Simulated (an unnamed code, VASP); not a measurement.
## One calculation of Mg2SO, two programs

The input INCAR:

```
PREC     = Accurate       # precision mode
ENCUT    = 600            # plane-wave cutoff, eV
EDIFF    = 1E-6           # SCF threshold, eV
ISMEAR   = 0              # smearing method
SIGMA    = 0.1            # smearing width, eV
LREAL    = F              # projectors in reciprocal space
LASPH    = T              # aspherical terms in the spheres
NELM     = 200            # most SCF steps
ALGO     = Normal         # electronic algorithm
ISIF     = 2              # what is computed and relaxed
LWAVE    = F              # write WAVECAR
LCHARG   = F              # write CHGCAR
ISPIN    = 2              # spin polarisation
MAGMOM   = 0 0 0 0        # initial moments
LORBIT   = 11             # projections on sites
GGA      = PE             # functional
NBANDS   = 20             # bands
GGA_COMPAT= F
```

KPOINTS

```
regular mesh
0
Gamma
  12 12 10
```

The input POSCAR:

```
Mg2SO
1.0
    4.4790464564      0.0000000000      0.0000000000
   -2.2395232282      3.8789680160      0.0000000000
    0.0000000000      0.0000000000      4.3642962992
Mg S O
2 1 1
Direct
    0.3333333333      0.6666666667      0.0000000000
    0.6666666667      0.3333333333      0.0000000000
    0.0000000000      0.0000000000      0.5000000000
    0.0000000000      0.0000000000      0.0000000000
```

Input for the unnamed code:

```yaml
crystal:
  lattice:
    - [4.4790464564, 0.0, 0.0]
    - [-2.2395232282, 3.878968016, 0.0]
    - [0.0, 0.0, 4.3642962992]
  atoms:
    - { symbol: Mg, position: [0.3333333333, 0.6666666667, 0.0] }
    - { symbol: Mg, position: [0.6666666667, 0.3333333333, 0.0] }
    - { symbol: S, position: [0.0, 0.0, 0.5] }
    - { symbol: O, position: [0.0, 0.0, 0.0] }
basis:
  ecutwfc: 420
kpoints:
  mp_grid: { grid: [12, 12, 10] }
hamiltonian:
  xc: pbe
scf:
  occupations: { method: gaussian, width: 0.1 }
  n_extra_bands: 4
output:
  forces: true
  eigenvalues: true
  stress: true
magnetization:
  spin_polarized: true
```

Alike in both runs: task single point; functional PBE; k mesh 12 × 12 × 10; occupations gaussian, width 0.1 eV; collinear spin.

|  | VASP | unnamed code |
| --- | --- | --- |
| version | VASP 6.6.1 | unnamed code |
| potentials or method | VASP PAW PBE potentials, release 64 (Mg, S, O) | scalar-relativistic, plane waves, PAW |
| plane-wave cutoff (eV) | 600 | 420 |
| valence electrons in the cell | 16 | 32 |

```csv
,VASP,unnamed code,unnamed code less VASP
gap on the k mesh at the Fermi level (eV),none,none,-
pressure (GPa),-0.1,0.0,+0.15
```

A gap of «none» marks a metal or a gap that the smearing closes. VASP's potentials hold 16 valence electrons a cell and the unnamed code's 32, so a difference there can come from the potentials and not from the codes. The unnamed code's warnings: no starting moments.

Run times:

- unnamed code: 16 s of wall time on 1 thread of an Arm Neoverse V1, started by `dft run input.yaml --threads 1 --pin off --max-ram 2048MiB --backend cpu --events-out ev --progress --plain --runs-dir out`.

Each run was timed once on a host shared with other jobs, which can slow it. A time includes anything else that the run computed. The unnamed code was a development build.
